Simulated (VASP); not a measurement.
NbP:

```
CELL_PARAMETERS angstrom
-1.67311 1.67311 5.71741
1.67311 -1.67311 5.71741
1.67311 1.67311 -5.71741
ATOMIC_POSITIONS crystal
Nb 0.50001 0.50001 0.00000
Nb 0.25001 0.75001 0.50000
P 0.08262 0.08262 0.00000
P 0.83262 0.33262 0.50000
```

Base run:

- Program: VASP 6.6.1
- Functional: LDA
- Potentials or basis: VASP PAW LDA potentials, release 64 (Nb_sv, P)
- Cutoff: 520 eV
- k mesh: 14 × 14 × 14
- Occupations: gaussian, width 0.05 eV
- Spin: no spin polarisation

Its results: band gap on the k mesh zero (bands 18 and 19 overlap by 0.13 eV); pressure -8.5 GPa.

Task: The run is repeated on the same cell with these changes: functional from LDA to PBEsol; potentials or basis from VASP PAW LDA potentials, release 64 (Nb_sv, P) to VASP PAW PBE potentials, release 64 (Nb_sv, P). What comes out?

Result: Band gap on the k mesh zero (bands 18 and 19 overlap by 0.13 eV); pressure -5.6 GPa.

Caveats: the cell stands under tension; the PAW data sets were made with another functional, which shifts forces and pressure a little (at least some runs).

Wall-clock times with 4 atoms in the input: PBEsol single point, 9.5 min; LDA single point, 10 min. They ran on one MPI rank of AMD EPYC 9R45 (Zen 5). Launch command: `mpirun -np 1 vasp_std > vasp.out`. This isn't a like-for-like benchmark. The hosts were shared, so the times are rough.
